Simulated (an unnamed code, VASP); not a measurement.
AgPdCl3: VASP beside the unnamed code

```xyz
10
Lattice="6.4663 0.0000 0.0000 -3.2332 5.6000 0.0000 0.0000 0.0000 6.6010" Properties=species:S:1:pos:R:3 pbc="T T T"
Ag    0.0000    0.0000    3.3005
Ag    0.0000    0.0000    0.0000
Pd    0.0000    3.7333    4.9507
Pd    3.2332    1.8667    1.6502
Cl    0.0000    1.9804    1.6502
Cl    4.7512    0.9902    4.9507
Cl    3.2332    3.6196    4.9507
Cl   -1.5181    4.6098    1.6502
Cl    1.5181    4.6098    1.6502
Cl    1.7151    0.9902    4.9507
```

Alike in both runs: task relaxation of cell and atoms; functional PBE; k mesh 6 × 6 × 6; occupations gaussian, width 0.1 eV; no spin polarisation.

|  | VASP | unnamed code |
| --- | --- | --- |
| version | VASP 6.6.1 | unnamed code |
| potentials or method | VASP PAW PBE potentials, release 64 (Ag, Pd, Cl) | scalar-relativistic, plane waves, PAW |
| plane-wave cutoff (eV) | 600 | 420 |
| valence electrons in the cell | 84 | 116 |

VASP gave:

| Quantity | Value |
| --- | --- |
| gap on the k mesh at the Fermi level, each at its own relaxed structure (eV) | none |
| relaxed volume (Å³/atom) | 23.90 |
| relaxed length of the cell vector where the two differ most in proportion (Å) | 6.612 |

Estimate the unnamed code's values.

gap on the k mesh at the Fermi level, each at its own relaxed structure (eV): none; relaxed volume (Å³/atom): 24.01; relaxed length of the cell vector where the two differ most in proportion (Å): 6.721.

A gap of «none» marks a metal or a gap that the smearing closes. VASP's potentials hold 84 valence electrons a cell and the unnamed code's 116, so a difference there can come from the potentials and not from the codes.

Run times:

- unnamed code: 282 s of wall time on 1 thread of an Arm Neoverse V1, started by `dft run input.yaml --threads 1 --pin off --max-ram 2560MiB --backend cpu --events-out ev --progress --plain --runs-dir out`.

Each run was timed once on a shared host, so it is rough. The unnamed code's time covers its whole relaxation, of 8 steps. The unnamed code was a development build. These times show the scale of the cost.
